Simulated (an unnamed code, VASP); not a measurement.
Two plane-wave programs on K2CBr6

File INCAR:

```
PREC = Accurate
ENCUT = 600
EDIFF = 1E-6
ISMEAR = -1
SIGMA = 0.1
LREAL = F
LASPH = T
NELM = 120
ALGO = Normal
ISIF = 2
LWAVE = F
LCHARG = F
GGA = PE
NBANDS = 42
GGA_COMPAT = F
```

Contents of KPOINTS:

```
Automatic mesh
0
Gamma
  3 3 3
```

Contents of POSCAR:

```
K2CBr6
1.0
    0.0000000000      5.0307060000      5.0307060000
    5.0307060000      0.0000000000      5.0307060000
    5.0307060000      5.0307060000      0.0000000000
C K Br
1 2 6
Direct
    0.0000000000      0.0000000000      0.0000000000
    0.2500000000      0.2500000000      0.2500000000
    0.7500000000      0.7500000000      0.7500000000
    0.7600000000      0.2400000000      0.2400000000
    0.2400000000      0.7600000000      0.2400000000
    0.2400000000      0.7600000000      0.7600000000
    0.7600000000      0.2400000000      0.7600000000
    0.2400000000      0.2400000000      0.7600000000
    0.7600000000      0.7600000000      0.2400000000
```

Input for the unnamed code:

```yaml
crystal:
  lattice:
    - [0.0, 5.030706, 5.030706]
    - [5.030706, 0.0, 5.030706]
    - [5.030706, 5.030706, 0.0]
  atoms:
    - { symbol: C, position: [0.0, 0.0, 0.0] }
    - { symbol: K, position: [0.25, 0.25, 0.25] }
    - { symbol: K, position: [0.75, 0.75, 0.75] }
    - { symbol: Br, position: [0.76, 0.24, 0.24] }
    - { symbol: Br, position: [0.24, 0.76, 0.24] }
    - { symbol: Br, position: [0.24, 0.76, 0.76] }
    - { symbol: Br, position: [0.76, 0.24, 0.76] }
    - { symbol: Br, position: [0.24, 0.24, 0.76] }
    - { symbol: Br, position: [0.76, 0.76, 0.24] }
  symmetry: { tolerance: 0.0003 }
kpoints:
  mp_grid: { grid: [3, 3, 3], shift: [0, 0, 0] }
magnetization:
  spin_polarized: false
scf:
  occupations: { method: fermi_dirac }
hamiltonian:
  pseudopotentials: { kind: paw }
  xc: pbe
basis:
  ecutwfc: 420
output:
  forces: true
  stress: true
  eigenvalues: true
  write_density: true
  write_potential: true
  elf: true
  volumetric_format: npy
```

Alike in both runs: task single point; functional PBE; k mesh 3 × 3 × 3; no spin polarisation.

```csv
,VASP,unnamed code
version,VASP 6.6.1,unnamed code
potentials or method,"VASP PAW PBE potentials, release 64 (C, K_sv, Br)",PAW plane waves
plane-wave cutoff (eV),600,420
occupations,"fermi-dirac, width 0.1 eV",fermi-dirac
valence electrons in the cell,64,64
```

|  | VASP | unnamed code | unnamed code less VASP |
| --- | --- | --- | --- |
| gap on the k mesh at the Fermi level (eV) | none | none | - |
| pressure (GPa) | -0.4 | -0.4 | -0.02 |
| rms of the force components (eV/Å) | 0.165 | 0.166 | +0.0008 |

Atom by atom the forces differ by 0.001 eV/Å (rms over components). A gap of «none» marks a metal or a gap that the smearing closes.

The k mesh is coarse, so the values compare programs but aren't converged.

Cost of the runs:

|  | unnamed code | VASP |
| --- | --- | --- |
| wall time | 4 s | not given |
| run on | 1 thread | 1 core |
| processor | Arm Neoverse V1 | Intel Xeon Platinum 8559C (Emerald Rapids) |
| launch command | `dft run input.yaml --threads 1 --pin off --max-ram 2560MiB --backend cpu --events-out ev --progress --plain --runs-dir out` | `mpirun -np 1 vasp_std > vasp.out` |

Each run was timed once on a host shared with other jobs, which can slow it. A run may also have computed things that aren't shown. The unnamed code was a development build. These times show the scale of the cost.
